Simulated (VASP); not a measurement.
# GdO (P-6m2) in VASP: notebook

GdO is run at these levels: PBE; tasks: single point.

Program: VASP 6.6.1. These are calculated values, not measurements. Logs are shortened: lines on timing, memory, paths and dates and some standing lists are left out, and cuts for length are marked.

### Step 1. The cell of the first run

The structure is hexagonal, space group P-6m2 (No. 187). The conventional cell has a = 3.113 Å, b = 3.113 Å, c = 3.038 Å, α = 90.00°, β = 90.00°, γ = 120.00°. Gd (site symmetry -6m2) has 6 O at 2.35 Å and 2 Gd at 3.04 Å within 3.1 Å. Within 3.1 Å of O (site symmetry -6m2) lie 6 Gd at 2.35 Å and 2 O at 3.04 Å.

### Step 2. Single point, PBE, collinear spin, ferromagnetic start

INCAR reads:

```
SYSTEM = GdO
ALGO = Normal
EDIFF = 1E-7
ENCUT = 520
GGA = PE
ISIF = 2
ISMEAR = -1
ISPIN = 2
LASPH = .True.
LCHARG = .True.
LELF = .True.
LMAXMIX = 6
LORBIT = 11
LREAL = .False.
LVHAR = .True.
LWAVE = .False.
MAGMOM = 7 0
NBANDS = 23
NELM = 150
PREC = Accurate
SIGMA = 0.05
```

KPOINTS reads:

```
k-points
0
Gamma
  10 10 9
  0 0 0
```

POSCAR reads:

```
GdO
1.0
    3.1132995800      0.0000000000      0.0000000000
   -1.5566497900      2.6961965200      0.0000000000
    0.0000000000      0.0000000000      3.0384261400
Gd O
1 1
Direct
    0.0000000000      0.0000000000      0.0000000000
    0.6666666667      0.3333333333      0.5000000000
```

Potentials or basis: VASP PAW PBE potentials, release 64 (Gd, O).

Launch:

```sh
$ cat potpaw_PBE.64/Gd/POTCAR potpaw_PBE.64/O/POTCAR > POTCAR
$ mpirun -np 1 vasp_std > vasp.out
```

OUTCAR:

```text
SYSTEM = GdO
   EDIFF = 1E-7
   ENCUT = 520
   GGA = PE
   ISIF = 2
   ISMEAR = -1
   ISPIN = 2
   LASPH = .True.
   LORBIT = 11
   LREAL = .False.
   NELM = 150
   PREC = Accurate

 ion  position               nearest neighbor table
   1  0.000  0.000  0.000-   2 2.35   2 2.35   2 2.35   2 2.35   2 2.35   2 2.35
   2  0.667  0.333  0.500-   1 2.35   1 2.35   1 2.35   1 2.35   1 2.35   1 2.35

  LATTYP: Found a hexagonal cell.
 ALAT       =     3.1132995800
 C/A-ratio  =     0.9759504545

  Lattice vectors:

 A1 = (   3.1132995800,   0.0000000000,   0.0000000000)
 A2 = (  -1.5566497900,   2.6961965200,   0.0000000000)
 A3 = (   0.0000000000,   0.0000000000,   3.0384261400)

Analysis of symmetry for initial positions (statically):
=====================================================================
 Subroutine PRICEL returns:
 Original cell was already a primitive cell.

 Routine SETGRP: Setting up the symmetry group for a
 hexagonal supercell.

 Subroutine GETGRP returns: Found 12 space group operations
 (whereof 12 operations were pure point group operations)
 out of a pool of 24 trial point group operations.

The static configuration has the point symmetry D_3h.

Analysis of symmetry for dynamics (positions and initial velocities):
=====================================================================
 Subroutine PRICEL returns:
 Original cell was already a primitive cell.

 Routine SETGRP: Setting up the symmetry group for a
 hexagonal supercell.

 Subroutine GETGRP returns: Found 12 space group operations
 (whereof 12 operations were pure point group operations)
 out of a pool of 24 trial point group operations.

The dynamic configuration has the point symmetry D_3h.

Analysis of structural, dynamic, and magnetic symmetry:
=====================================================================
 Subroutine PRICEL returns:
 Original cell was already a primitive cell.

 Routine SETGRP: Setting up the symmetry group for a
 hexagonal supercell.

 Subroutine GETGRP returns: Found 12 space group operations
 (whereof 12 operations were pure point group operations)
 out of a pool of 24 trial point group operations.

The overall configuration has the point symmetry D_3h.

 Subroutine INISYM returns: Found 12 space group operations
 (whereof 12 operations are pure point group operations),
 and found     1 'primitive' translations

----------------------------------------------------------------------------------------

                                     Primitive cell

  volume of cell :      25.5048

  direct lattice vectors                    reciprocal lattice vectors
     3.113299580  0.000000000  0.000000000     0.321202626  0.185446423  0.000000000
    -1.556649790  2.696196520  0.000000000     0.000000000  0.370892846  0.000000000
     0.000000000  0.000000000  3.038426140     0.000000000  0.000000000  0.329117758

  length of vectors
     3.113299580  3.113299575  3.038426140     0.370892845  0.370892846  0.329117758

  position of ions in fractional coordinates (direct lattice)
     0.000000000  0.000000000  0.000000000
     0.666666667  0.333333333  0.500000000

  ion indices of the primitive-cell ions
   primitive index   ion index
                 1           1
                 2           2

----------------------------------------------------------------------------------------

 KPOINTS: k-points

Automatic generation of k-mesh.
 Grid dimensions read from file:
 generate k-points for:   10   10    9

 Generating k-lattice:

  Cartesian coordinates                     Fractional coordinates (reciprocal lattice)
     0.032120263  0.018544642  0.000000000     0.100000000  0.000000000  0.000000000
     0.000000000  0.037089285  0.000000000     0.000000000  0.100000000  0.000000000
     0.000000000  0.000000000  0.036568640     0.000000000  0.000000000  0.111111111

  Length of vectors
     0.037089285  0.037089285  0.036568640

  Shift w.r.t. Gamma in fractional coordinates (k-lattice)
     0.000000000  0.000000000  0.000000000

 Subroutine IBZKPT returns following result:
 ===========================================

 Found     70 irreducible k-points:

 Following reciprocal coordinates:
            Coordinates               Weight
  0.000000  0.000000  0.000000      1.000000
  0.100000  0.000000  0.000000      6.000000
  0.200000  0.000000  0.000000      6.000000
  0.300000  0.000000  0.000000      6.000000
  0.400000  0.000000  0.000000      6.000000
  0.500000  0.000000  0.000000      3.000000
[... 16 lines left out ...]
  0.300000  0.100000  0.111111     24.000000
  0.400000  0.100000  0.111111     24.000000
 [... further k-points ...]
   k-points           NKPTS =     70   k-points in BZ     NKDIM =     70   number of bands    NBANDS=     23
   number of dos      NEDOS =    301   number of ions     NIONS =      2
   total plane-waves  NPLWV =  13824
   dimension x,y,z NGX =    24 NGY =   24 NGZ =   24
   dimension x,y,z NGXF=    48 NGYF=   48 NGZF=   48
   ions per type =               1   1
   NGX,Y,Z   is equivalent  to a cutoff of  12.82, 12.82, 13.13 a.u.
   NGXF,Y,Z  is equivalent  to a cutoff of  25.63, 25.63, 26.26 a.u.
 SYSTEM =  GdO
   PREC   = accura    normal or accurate (medium, high low for compatibility)
   ISTART =      0    job   : 0-new  1-cont  2-samecut
   ICHARG =      2    charge: 1-file 2-atom 10-const
   ISPIN  =      2    spin polarized calculation?
   LNONCOLLINEAR =      F non collinear calculations
   LSORBIT =      F    spin-orbit coupling
   LASPH  =      T    aspherical Exc in radial PAW
   ENCUT  =  520.0 eV  38.22 Ry    6.18 a.u.   5.79  5.79  5.65*2*pi/ulx,y,z
   NELM   =    150;   NELMIN=  2; NELMDL= -5     # of ELM steps
   EDIFF  = 0.1E-06   stopping-criterion for ELM
   LREAL  =      F    real-space projection
   EDIFFG = 0.1E-05   stopping-criterion for IOM
   NSW    =      0    number of steps for IOM
   IBRION =     -1    ionic relax: 0-MD 1-quasi-New 2-CG
   NFREE  =      0    steps in history (QN), initial steepest desc. (CG)
   ISIF   =      2    stress and relaxation
   ISYM   =      2    0-nonsym 1-usesym 2-fastsym
   POTIM  = 0.5000    time-step for ionic-motion
   TEBEG  =    0.0;   TEEND  =   0.0 temperature during run
   PSTRESS=    0.0 pullay stress
   NELECT =      24.0000    total number of electrons
   NUPDOWN=      -1.0000    fix difference up-down
   EMIN   =  10.00;   EMAX   =-10.00  energy-range for DOS
   EFERMI =   0.00;   METHOD = LEGACY
   ISMEAR =    -1;   SIGMA  =   0.05  broadening in eV -4-tet -1-fermi 0-gaus
   EFERMI_NEDOS =   21; number of points for ismear=-14 and -15
   IALGO  =     38    algorithm
   IMIX   =      4    mixing-type and parameters
     AMIX     =   0.40;   BMIX     =  1.00
     AMIX_MAG =   1.60;   BMIX_MAG =  1.00
  volume/ion in A,a.u.               =      12.75        86.06
  Fermi-wavevector in a.u.,A,eV,Ry     =   1.604248  3.031589 35.016116  2.573612
  Thomas-Fermi vector in A             =   2.700783
   LORBIT       =     11    0 simple, 1 ext, 2 COOP (PROOUT), +10 PAW based schemes
   GGA     = PE    functional components
   LHFCALC =     F    Hartree Fock is set to
   AEXX    =    0.0000 exact exchange contribution
   IVDW    =     0    specifies the selected vdW correction
   LEPSILON=     F    determine dielectric tensor
   LRPA    =     F    only Hartree local field effects (RPA)
 spin polarized calculation
  energy-cutoff  :      520.00
  volume of cell :       25.50
 maximum number of plane-waves:       701
 NGX is ok and might be reduce to    24
   NGX = 11   NGY = 11   NGZ = 11

 number of electron      23.9999995 magnetization       7.1777179

 Free energy of the ion-electron system (eV)
  ---------------------------------------------------
  ext. energy  EPLUGINS =         0.00000000
  ---------------------------------------------------
  free energy    TOTEN  =       -21.27294394 eV

  energy without entropy =      -21.25845348  energy(sigma->0) =      -21.26569871

 E-fermi :   7.0953     XC(G=0): -12.5985

 val. band max:        7.0952289467   @ k =   0.3000   0.0000   0.2222
 cond. band min:       7.1029763027   @ k =   0.1000   0.1000   0.4444
 fundamental gap:      0.0077473559
 Fermi energy:         7.0952675412

 spin component 1

 k-point     1 :       0.0000    0.0000    0.0000
  band No.  band energies     occupation
      1     -38.2355      1.00000
      2     -15.0485      1.00000
      3     -14.8010      1.00000
      4     -14.8010      1.00000
      5     -13.4515      1.00000
      6       1.4069      1.00000
[... 15 lines left out ...]
     22      19.4965      0.00000
     23      23.5531      0.00000
[... 575 lines left out ...]
      1     -37.9307      1.00000
      2     -17.5624      1.00000
      3     -15.4856      1.00000
      4     -14.9186      1.00000
      5     -11.6669      1.00000
      6      -0.2809      1.00000
[... 15 lines left out ...]
     22      20.0358      0.00000
     23      21.8437      0.00000

 [... further k-points ...]

 spin component 2

 k-point     1 :       0.0000    0.0000    0.0000
  band No.  band energies     occupation
      1     -35.1745      1.00000
      2     -13.3503      1.00000
      3     -12.8034      1.00000
      4     -12.4902      1.00000
      5     -12.4902      1.00000
      6       1.7215      1.00000
[... 15 lines left out ...]
     22      20.5541      0.00000
     23      24.3721      0.00000
[... 575 lines left out ...]
      1     -34.8016      1.00000
      2     -16.1621      1.00000
      3     -13.3360      1.00000
      4     -12.6503      1.00000
      5     -10.8419      1.00000
      6       0.0530      1.00000
[... 15 lines left out ...]
     22      21.2689      0.00000
     23      22.9837      0.00000

 [... further k-points ...]
[... 5 lines left out ...]
  --------------------------------------------------------------------------------------
  -------------------------------------------------------------------------------------
  Total        5.1393268      5.1393268      4.8349299     -0.0000000      0.0000000     -0.0000000
  in kB      322.8461989    322.8461975    303.7243587     -0.0000000      0.0000000     -0.0000000
  external PRESSURE =     316.4722517 kB  Pullay stress =       0.0000000 kB

 VOLUME and BASIS-vectors are now :
 -----------------------------------------------------------------------------
  energy-cutoff  :      520.00
  volume of cell :       25.50
      direct lattice vectors                 reciprocal lattice vectors
     3.113299580  0.000000000  0.000000000     0.321202626  0.185446423  0.000000000
    -1.556649790  2.696196520  0.000000000     0.000000000  0.370892846  0.000000000
     0.000000000  0.000000000  3.038426140     0.000000000  0.000000000  0.329117758

 POSITION                                       TOTAL-FORCE (eV/Angst)
 -----------------------------------------------------------------------------------
      0.00000      0.00000      0.00000        -0.000000     -0.000000      0.000000
      1.55665      0.89873      1.51921         0.000000      0.000000      0.000000
 -----------------------------------------------------------------------------------
    total drift:                               -0.000000     -0.000000      0.000000

  FREE ENERGIE OF THE ION-ELECTRON SYSTEM (eV)
  ---------------------------------------------------
  free  energy   TOTEN  =       -21.2729439365 eV

  energy  without entropy=      -21.2584534759  energy(sigma->0) =      -21.26569871

 total charge

# of ion       s       p       d       f       tot
--------------------------------------------------
    1        2.036   5.634   0.755   7.075  15.500
    2        1.563   3.494   0.000   0.000   5.058
--------------------------------------------------
tot          3.599   9.129   0.755   7.075  20.558

 magnetization (x)

# of ion       s       p       d       f       tot
--------------------------------------------------
    1        0.000  -0.066   0.172   6.721   6.827
    2       -0.002  -0.014   0.000   0.000  -0.016
--------------------------------------------------
tot         -0.001  -0.080   0.172   6.721   6.811
```

Wall time 2.3 min (1 thread of AMD EPYC 7R43 (Zen 3), shared host); peak memory 0.17 GiB.

What came out:

```yaml
Free_energy: -21.2729 eV
Pressure: 31.6 GPa
Net_moment: 7.18 μB per cell
Site_moments: Gd +6.83; O -0.02 μB
Valence_electrons_inside_the_program's_atomic_spheres: Gd 15.50; O 5.06
```

Stress tensor (GPa, compression positive):
```
32.28  0.00  0.00
 0.00 32.28  0.00
 0.00  0.00 30.37
```

Levels at points of the mesh, in eV from the Fermi level:
Spin up:
```tsv
k point	band 12	band 13	band 14	band 15	band 16	band 17	band 18	band 19	band 20	band 21
(0.00, 0.00, 0.00)	-4.20	-4.20	-4.17	-3.38	-2.71	0.88	3.59	3.59	6.78	6.78
(0.50, 0.00, 0.00)	-4.26	-4.20	-4.09	-3.48	-2.16	3.59	5.49	5.53	7.62	7.77
```
Spin down:
| k point | band 6 | band 7 | band 8 | band 9 | band 10 | band 11 |
| --- | --- | --- | --- | --- | --- | --- |
| (0.00, 0.00, 0.00) | -5.37 | -5.37 | -4.48 | -1.61 | -0.25 | 0.87 |
| (0.50, 0.00, 0.00) | -7.05 | -6.01 | -4.71 | -1.19 | 0.64 | 0.68 |

Caveat: spin-orbit coupling is left out, which moves the levels of the heavy elements; a cell with one magnetic atom can't hold antiferromagnetic order, which such compounds often take; without U or exact exchange the f levels are misplaced, which can close gaps and shift moments and volumes.

[end of part 1 of 2]
